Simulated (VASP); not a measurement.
# Ga48N48O (a cell with a defect) in VASP: relaxation of the atoms with PBE

Aim: the relaxation of the atoms of Ga48N48O (a cell with a defect) with PBE.

Everything below comes from runs of VASP 6.6.1. Logs are shortened: lines on timing, memory, paths and dates and some standing lists are left out, and cuts for length are marked.

## 1. The cell of the first run

The cell holds a defect, 97 atoms: a = 11.150 Å, b = 11.150 Å, c = 10.487 Å, α = 90.00°, β = 90.00°, γ = 120.00°.

## 2. Relaxation of the atoms, PBE

INCAR reads:

```
SYSTEM = Ga48N48O
PREC = Accurate
ENCUT = 520
EDIFF = 1E-6
ISMEAR = -1
SIGMA = 0.01
LREAL = Auto
LASPH = .True.
NELM = 80
ALGO = Normal
ISIF = 2
LWAVE = .False.
LCHARG = .False.
GGA = PE
IBRION = 2
NSW = 90
EDIFFG = -0.02
NELECT = 872.0
NCORE = 2
```

KPOINTS reads:

```
Automatic mesh
0
Gamma
  1 1 1
  0.25 0.25 0.25
```

POSCAR reads:

```
Ga48N48O
1.0
    9.6558640400      5.5748157000      0.0000000000
   -9.6558640400      5.5748157000      0.0000000000
    0.0000000000      0.0000000000     10.4870679900
Ga N O
48 48 1
Direct
   -0.0031858300      0.1656825300      0.2483621800
    0.1688852600      0.0032458500      0.2483470400
    0.3253241100      0.3333927000      0.2539762800
   -0.0002369000      0.3333064800      0.4969491900
    0.1653745100      0.1663018200      0.5012426100
    0.3335040900      0.0001693000      0.4968971700
    0.0008793800      0.1672534800      0.7504189200
    0.1664382700     -0.0008130800      0.7504210900
    0.3355488600      0.3333747800      0.7511444900
    0.0025389900      0.3332772700      0.9971100800
    0.1692711700      0.1672695500      0.9995804200
    0.3307918800     -0.0025395500      0.9970986800
    0.0079951100      0.6746625300      0.2539560400
    0.1644595000      0.5010374700      0.2483751500
    0.3365762500      0.8355503300      0.2483464200
    0.0009256900      0.8345990700      0.5012780200
    0.1679319900      0.6675923600      0.5012770700
    0.3323770800      0.5003556900      0.5012563300
   -0.0021577200      0.6645093600      0.7511715200
    0.1669431900      0.4994246300      0.7504150000
    0.3325178800      0.8331043300      0.7504241500
   -0.0019994400      0.8307376600      0.9995613300
    0.1640687500      0.6646708500      0.9995616500
    0.3352392100      0.4993652100      0.9995626400
    0.5050790800      0.1717405800      0.2446866500
    0.6667234500     -0.0080066400      0.2539767900
    0.8283953100      0.3333791700      0.2447646800
    0.4991831100      0.3333175200      0.4961264000
    0.6666515800      0.1658573500      0.4961349200
    0.8336888500     -0.0009505300      0.5012562400
    0.5000000000      0.1666666700      0.7495684300
    0.6667030500      0.0022141200      0.7511462400
    0.8333333300      0.3333333300      0.7495684300
    0.5000000000      0.3333333300      0.9995684300
    0.6666666700      0.1666666700      0.9995684300
    0.8326958100      0.0019085200      0.9995600900
    0.4990136000      0.6634824800      0.2483606600
    0.6667202200      0.4950675600      0.2447653000
    0.8343706400      0.8311319400      0.2483755500
    0.4996366100      0.8320447000      0.5012429400
    0.6666346900      0.6664310100      0.4969480900
    0.8341126100      0.5007811300      0.4961497800
    0.5005879600      0.6675460100      0.7504215600
    0.6666666700      0.5000000000      0.7495684300
    0.8327590100      0.8336093900      0.7504116500
    0.5006044300      0.8359419100      0.9995803900
    0.6666100600      0.6692056600      0.9971084000
    0.8333333300      0.5000000000      0.9995684300
   -0.0010109200      0.1656571800      0.4372435800
    0.1667007600      0.0011051300      0.4372135100
    0.3294385300      0.3334018000      0.4419596200
   -0.0013105500      0.3332676200      0.1865454700
    0.1631099000      0.1664421800      0.1879547600
    0.3345502800      0.0012163700      0.1865461400
    0.0024951300      0.1659797700      0.9380417400
    0.1636468800     -0.0023487500      0.9380682500
    0.3359895800      0.3333893200      0.9386947700
    0.0030643600      0.3332469100      0.6838580700
    0.1669216100      0.1660865200      0.6890350000
    0.3301430600     -0.0031883200      0.6838251500
    0.0039967600      0.6706611200      0.4419467600
    0.1666847000      0.5010950700      0.4372516700
    0.3344382100      0.8333666500      0.4372149100
    0.0032346400      0.8367822000      0.1879139600
    0.1701221500      0.6699001800      0.1879157000
    0.3299304800      0.5002163300      0.1879325300
   -0.0025700300      0.6641031200      0.9387376900
    0.1697383700      0.5006712800      0.9380238500
    0.3309781200      0.8303170200      0.9380699300
   -0.0008895300      0.8329824700      0.6890655400
    0.1663153400      0.6657728700      0.6890683900
    0.3340989900      0.5004769100      0.6890372800
    0.4998554600      0.1665177500      0.4364435900
    0.6667354100     -0.0038944200      0.4419557600
    0.8335910700      0.3333797600      0.4364783400
    0.5000000000      0.3333333300      0.1879315700
    0.6666666700      0.1666666700      0.1879315700
    0.8335491800     -0.0034055400      0.1879299800
    0.5000000000      0.1666666700      0.9379315700
    0.6667266500      0.0026630400      0.9386941000
    0.8333333300      0.3333333300      0.9379315700
    0.4998033200      0.3332723300      0.6840643000
    0.6666109400      0.1664696100      0.6840671900
    0.8338116200      0.0007605100      0.6890355700
    0.4989896400      0.6656551500      0.4372442300
    0.6667180700      0.5002581500      0.4364784400
    0.8344308200      0.8333470500      0.4372488600
    0.4997797800      0.8297804500      0.1879555900
    0.6666056700      0.6653523800      0.1865440800
    0.8333333300      0.5000000000      0.1879315700
    0.4993117100      0.6691711000      0.9380445600
    0.6666666700      0.5000000000      0.9379315700
    0.8340035900      0.8364031000      0.9380225100
    0.4994183000      0.8335932300      0.6890383300
    0.6665791000      0.6697330200      0.6838562700
    0.8334037100      0.5000742100      0.6840917100
    0.6666670000      0.3333340000     -0.1562500000
```

Potentials or basis: VASP PAW PBE potentials, release 64 (Ga_d, N, O).

The run is started by

```bash
cat potpaw_PBE.64/Ga_d/POTCAR potpaw_PBE.64/N/POTCAR potpaw_PBE.64/O/POTCAR > POTCAR
mpirun -np 8 vasp_std > vasp.out
```

OUTCAR:

```text
SYSTEM = Ga48N48O
   PREC = Accurate
   ENCUT = 520
   EDIFF = 1E-6
   ISMEAR = -1
   LREAL = Auto
   LASPH = .True.
   NELM = 80
   ISIF = 2
   GGA = PE
   IBRION = 2
   NSW = 90
   EDIFFG = -0.02
   NELECT = 872.0

 ion  position               nearest neighbor table
   1  0.997  0.166  0.248-  53 1.96  78 1.96  52 1.97  49 1.98
   2  0.169  0.003  0.248-  64 1.96  53 1.96  54 1.97  50 1.98
   3  0.325  0.333  0.254-  66 1.96  53 1.96  51 1.97  76 2.07
   4  1.000  0.333  0.497-  75 1.96  58 1.96  49 1.97  62 1.97
   5  0.165  0.166  0.501-  51 1.95  50 1.97  49 1.97  59 1.97
   6  0.334  0.000  0.497-  73 1.96  60 1.96  63 1.97  50 1.97
[... 88 lines left out ...]
  95  0.667  0.670  0.684-  41 1.96  43 1.97  45 1.97  44 2.01
  96  0.833  0.500  0.684-  19 1.96  42 1.97  44 1.98  33 1.98
  97  0.667  0.333  0.844-  44 2.10  33 2.10  31 2.10

  LATTYP: Found a hexagonal cell.
 ALAT       =    11.1496314041
 C/A-ratio  =     0.9405753078

  Lattice vectors:

 A1 = (   9.6558640400,   5.5748157000,   0.0000000000)
 A2 = (  -9.6558640400,   5.5748157000,   0.0000000000)
 A3 = (   0.0000000000,   0.0000000000,  10.4870679900)

Analysis of symmetry for initial positions (statically):
=====================================================================
 Subroutine PRICEL returns:
 Original cell was already a primitive cell.

 Routine SETGRP: Setting up the symmetry group for a
 hexagonal supercell.

 Subroutine GETGRP returns: Found  2 space group operations
 (whereof  1 operations were pure point group operations)
 out of a pool of 24 trial point group operations.

The static configuration has the point symmetry C_1 .
 The point group associated with its full space group is C_1h.

Analysis of symmetry for dynamics (positions and initial velocities):
=====================================================================
 Subroutine PRICEL returns:
 Original cell was already a primitive cell.

 Routine SETGRP: Setting up the symmetry group for a
 hexagonal supercell.

 Subroutine GETGRP returns: Found  2 space group operations
 (whereof  1 operations were pure point group operations)
 out of a pool of 24 trial point group operations.

The dynamic configuration has the point symmetry C_1 .
 The point group associated with its full space group is C_1h.

 Subroutine INISYM returns: Found  2 space group operations
 (whereof  1 operations are pure point group operations),
[... 284 lines left out ...]
     AMIX     =   0.40;   BMIX     =  1.00
     AMIX_MAG =   1.60;   BMIX_MAG =  1.00
  volume/ion in A,a.u.               =      11.64        78.55
  Fermi-wavevector in a.u.,A,eV,Ry     =   1.502029  2.838424 30.695997  2.256092
  Thomas-Fermi vector in A             =   2.613323
   LORBIT       =      0    0 simple, 1 ext, 2 COOP (PROOUT), +10 PAW based schemes
   GGA     = PE    functional components
   LHFCALC =     F    Hartree Fock is set to
   AEXX    =    0.0000 exact exchange contribution
   IVDW    =     0    specifies the selected vdW correction
   LEPSILON=     F    determine dielectric tensor
   LRPA    =     F    only Hartree local field effects (RPA)
 conjugate gradient relaxation of ions
 non-spin polarized calculation
  energy-cutoff  :      520.00
  volume of cell :     1129.03
 maximum number of plane-waves:     30402
 NGX is ok and might be reduce to    84
   NGX = 41   NGY = 41   NGZ = 39

--------------------------------------- Ionic step        1  -------------------------------------------

 number of electron     871.9999864 magnetization

 Free energy of the ion-electron system (eV)
  ---------------------------------------------------
  ext. energy  EPLUGINS =         0.00000000
  ---------------------------------------------------
  free energy    TOTEN  =      -570.46417855 eV

  energy without entropy =     -570.46417855  energy(sigma->0) =     -570.46417855

------------------------ aborting loop because EDIFF is reached ----------------------------------------

  FORCE on cell =-STRESS in cart. coord.  units (eV):
  Direction    XX          YY          ZZ          XY          YZ          ZX
  --------------------------------------------------------------------------------------
  -------------------------------------------------------------------------------------
  Total       35.8826506     35.3551536     36.5461608      0.0000000     -0.0308381      0.0000000
  in kB       50.9201135     50.1715565     51.8616831      0.0000000     -0.0437615      0.0000000
  external PRESSURE =      50.9844511 kB  Pullay stress =       0.0000000 kB
[... 374 lines left out ...]
  FREE ENERGIE OF THE ION-ELECTRON SYSTEM (eV)
  ---------------------------------------------------
  free  energy   TOTEN  =      -573.1567238476 eV

  energy  without entropy=     -573.1567238476  energy(sigma->0) =     -573.15672385

[... ionic steps 4 to 11 ...]

--------------------------------------- Ionic step       12  -------------------------------------------

 number of electron     871.9999978 magnetization

------------------------ aborting loop because EDIFF is reached ----------------------------------------
[... 257 lines left out ...]
--------------------------------------- Ionic step       14  -------------------------------------------

 number of electron     871.9999982 magnetization

 Free energy of the ion-electron system (eV)
  ---------------------------------------------------
  ext. energy  EPLUGINS =         0.00000000
  ---------------------------------------------------
  free energy    TOTEN  =      -573.99261185 eV

  energy without entropy =     -573.99261185  energy(sigma->0) =     -573.99261185

 E-fermi :   5.8895     XC(G=0): -11.5785

 val. band max:        5.6533635086   @ k =  -0.2500  -0.2500   0.2500
 cond. band min:       8.0866453442   @ k =  -0.2500   0.5000   0.2500
 fundamental gap:      2.4332818356
 Fermi energy:         5.8895003703

 k-point     1 :       0.2500    0.2500    0.2500
  band No.  band energies     occupation
      1     -12.3677      2.00000
      2     -10.5602      2.00000
      3     -10.4350      2.00000
      4     -10.3383      2.00000
      5     -10.2824      2.00000
      6     -10.1978      2.00000
[... 1793 lines left out ...]
    447       9.6905      0.00000
    448       9.7108      0.00000
 [bands above 448 left out]

------------------------ aborting loop because EDIFF is reached ----------------------------------------

  FORCE on cell =-STRESS in cart. coord.  units (eV):
  Direction    XX          YY          ZZ          XY          YZ          ZX
  --------------------------------------------------------------------------------------
  -------------------------------------------------------------------------------------
  Total       31.8198608     31.8204228     34.1397707      0.0000000     -0.0003516      0.0000000
  in kB       45.1547168     45.1555142     48.4468391      0.0000000     -0.0004989      0.0000000
  external PRESSURE =      46.2523567 kB  Pullay stress =       0.0000000 kB
[... 112 lines left out ...]
  FREE ENERGIE OF THE ION-ELECTRON SYSTEM (eV)
  ---------------------------------------------------
  free  energy   TOTEN  =      -573.9926118485 eV

  energy  without entropy=     -573.9926118485  energy(sigma->0) =     -573.99261185

 reached required accuracy - stopping structural energy minimisation
```

Wall time 2.2 h (8 MPI ranks of Intel Xeon Platinum 8488C (Sapphire Rapids), shared host); peak memory 0.44 GiB.

Results:

```
Free energy                  : -573.9926 eV
Energy gained by relaxing    : 36.4 meV/atom
Ionic steps                  : 14
Largest force after relaxing : 0.017 eV/Å
```

Forces on the atoms (eV/Å):
```
Ga  -0.003  0.014  0.000
Ga   0.013 -0.005  0.000
Ga   0.007  0.004  0.012
Ga  -0.002 -0.001 -0.017
Ga  -0.002  0.001  0.001
Ga   0.000  0.002 -0.017
Ga   0.008 -0.001  0.003
Ga  -0.006 -0.006  0.002
Ga   0.002  0.001  0.005
Ga   0.010  0.006  0.000
Ga  -0.006 -0.002  0.007
Ga   0.000 -0.011  0.000
Ga   0.000 -0.008  0.012
Ga   0.011 -0.009  0.000
Ga  -0.013 -0.005  0.000
Ga   0.002  0.001  0.001
Ga  -0.002  0.001  0.001
Ga   0.000 -0.002  0.001
Ga   0.000 -0.003  0.005
Ga   0.002  0.008  0.003
Ga   0.006 -0.006  0.002
Ga   0.002  0.006  0.007
Ga  -0.002  0.006  0.007
Ga  -0.004 -0.004  0.007
Ga   0.000 -0.002 -0.001
Ga  -0.007  0.004  0.012
Ga   0.002  0.001 -0.002
Ga   0.006  0.003 -0.009
Ga  -0.006  0.003 -0.009
Ga   0.000 -0.002  0.001
Ga   0.000  0.007  0.000
Ga  -0.002  0.001  0.005
Ga  -0.006 -0.003  0.000
Ga   0.004  0.002 -0.011
Ga  -0.004  0.002 -0.011
Ga   0.004 -0.004  0.007
Ga   0.003  0.014  0.000
Ga  -0.002  0.001 -0.002
Ga  -0.011 -0.009  0.000
Ga   0.002  0.001  0.001
Ga   0.002 -0.001 -0.017
Ga   0.000 -0.007 -0.009
Ga  -0.008 -0.001  0.003
Ga   0.006 -0.003  0.000
Ga  -0.002  0.008  0.003
Ga   0.006 -0.002  0.007
Ga  -0.010  0.006  0.000
Ga   0.000 -0.005 -0.011
N   -0.005  0.002  0.006
N    0.004  0.004  0.006
N    0.006  0.003 -0.004
N   -0.001  0.000 -0.005
N    0.011  0.005  0.000
N    0.000  0.001 -0.005
N    0.004 -0.005 -0.007
N   -0.006 -0.001 -0.007
N   -0.001 -0.001  0.008
N   -0.009 -0.005  0.000
N   -0.003  0.004  0.012
N    0.000  0.011  0.000
N    0.000 -0.007 -0.004
N   -0.001 -0.005  0.006
N   -0.004  0.004  0.006
N   -0.001 -0.012 -0.001
N    0.001 -0.012 -0.001
N    0.010  0.007 -0.001
N    0.000  0.001  0.008
N   -0.002  0.006 -0.007
N    0.006 -0.001 -0.007
N    0.004  0.001  0.012
N   -0.004  0.001  0.012
N    0.002 -0.004  0.012
N    0.000 -0.002  0.003
N   -0.006  0.003 -0.004
N    0.002  0.001  0.003
N    0.001  0.000 -0.015
N   -0.001  0.000 -0.015
N   -0.010  0.007 -0.001
N    0.000  0.005 -0.015
N    0.001 -0.001  0.008
N   -0.005 -0.003 -0.015
N    0.000  0.000  0.008
N    0.000  0.000  0.008
N   -0.002 -0.004  0.012
N    0.005  0.002  0.006
N   -0.002  0.001  0.003
N    0.001 -0.005  0.006
N   -0.011  0.005  0.000
N    0.001  0.000 -0.005
N    0.000 -0.001 -0.015
N   -0.004 -0.005 -0.007
N    0.005 -0.003 -0.015
N    0.002  0.006 -0.007
N    0.003  0.004  0.012
N    0.009 -0.005  0.000
N    0.000  0.000  0.008
O    0.000  0.001 -0.002
```

The path:
```
step  energy change (eV)  largest force (eV/Å)  pressure (GPa)
   1              0.0000                4.5217            5.10
   2             -2.3223                3.9333            5.16
   3             -2.6925                2.1871            4.88
   4             -3.2475                0.6328            4.84
   5             -3.2475                0.6241            4.84
   6             -3.4246                0.2564            4.68
   7             -3.4344                0.2857            4.65
   8             -3.4991                0.2353            4.64
   9             -3.5006                0.2957            4.63
  10             -3.5217                0.1443            4.63
  11             -3.5219                0.1170            4.63
  12             -3.5273                0.0505            4.63
  13             -3.5273                0.0380            4.63
  14             -3.5284                0.0170            4.63
```

Final structure:
```
Ga N O
1.0
     9.65586    5.57482    0.00000
    -9.65586    5.57482    0.00000
     0.00000    0.00000   10.48707
Ga N O
48 48 1
Direct
  0.00079 0.16620 0.25144
  0.16542 0.99922 0.25144
  0.33334 0.33334 0.24712
  0.99787 0.33333 0.50146
  0.16635 0.16721 0.50054
  0.33547 0.00213 0.50146
  0.99810 0.16728 0.74976
  0.16918 0.00189 0.74976
  0.33084 0.33334 0.74718
  0.00804 0.33333 0.00433
  0.16892 0.16562 0.99847
  0.32529 0.99196 0.00433
  0.99999 0.66666 0.24712
  0.16791 0.50046 0.25144
  0.33255 0.83209 0.25144
  0.00086 0.83366 0.50054
  0.16699 0.66753 0.50054
  0.33248 0.49947 0.50054
  0.00248 0.66915 0.74719
  0.16414 0.49937 0.74976
  0.33522 0.83585 0.74976
  0.99670 0.83108 0.99848
  0.16442 0.66337 0.99848
  0.33663 0.50106 0.99848
  0.49919 0.16585 0.24649
  0.66667 0.00001 0.24712
  0.83414 0.33333 0.24650
  0.49787 0.33334 0.49530
  0.66667 0.16454 0.49531
  0.83280 0.99915 0.50054
  0.50985 0.17652 0.75312
  0.66666 0.99751 0.74718
  0.82346 0.33333 0.75312
  0.50502 0.33333 0.99518
  0.66667 0.17168 0.99518
  0.83439 0.00330 0.99848
  0.49953 0.66746 0.25144
  0.66667 0.50082 0.24650
  0.83379 0.83458 0.25144
  0.50054 0.83302 0.50054
  0.66666 0.66454 0.50146
  0.83547 0.50214 0.49531
  0.50061 0.66477 0.74976
  0.66666 0.49013 0.75312
  0.83270 0.83080 0.74976
  0.49895 0.83559 0.99847
  0.66666 0.67470 0.00432
  0.82832 0.49499 0.99518
  0.99915 0.16609 0.43919
  0.16695 0.00086 0.43919
  0.33009 0.33334 0.43408
  0.00398 0.33333 0.19227
  0.16655 0.16562 0.18735
  0.32936 0.99602 0.19227
  0.00339 0.16653 0.93817
  0.16313 0.99661 0.93817
  0.33463 0.33334 0.93667
  0.99755 0.33332 0.68894
  0.16362 0.16595 0.68813
  0.33577 0.00244 0.68894
  0.00325 0.66992 0.43408
  0.16638 0.50057 0.43920
  0.33419 0.83362 0.43919
  0.99908 0.83345 0.18735
  0.16679 0.66574 0.18735
  0.33426 0.50105 0.18735
  0.99870 0.66537 0.93667
  0.17019 0.50013 0.93817
  0.32993 0.82980 0.93817
  0.00233 0.83637 0.68813
  0.16971 0.66899 0.68813
  0.33100 0.50071 0.68813
  0.49984 0.16651 0.43439
  0.66667 0.99676 0.43407
  0.83350 0.33333 0.43439
  0.49971 0.33334 0.18697
  0.66667 0.16638 0.18697
  0.83438 0.00092 0.18735
  0.48528 0.15194 0.94925
  0.66667 0.00130 0.93667
  0.84805 0.33333 0.94925
  0.48845 0.33332 0.67706
  0.66666 0.15512 0.67706
  0.83405 0.99766 0.68813
  0.49942 0.66581 0.43919
  0.66667 0.50017 0.43439
  0.83391 0.83305 0.43919
  0.49896 0.83322 0.18735
  0.66667 0.67064 0.19227
  0.83363 0.50029 0.18697
  0.49986 0.67007 0.93817
  0.66667 0.51472 0.94925
  0.83347 0.83686 0.93817
  0.49928 0.83029 0.68813
  0.66665 0.66422 0.68894
  0.84487 0.51154 0.67707
  0.66666 0.33332 0.82709
```

Caveat: the cell carries a net charge on a neutralising background, which shifts energy and pressure; the cell is charged against a uniform background, so pressure and absolute levels hang on convention.
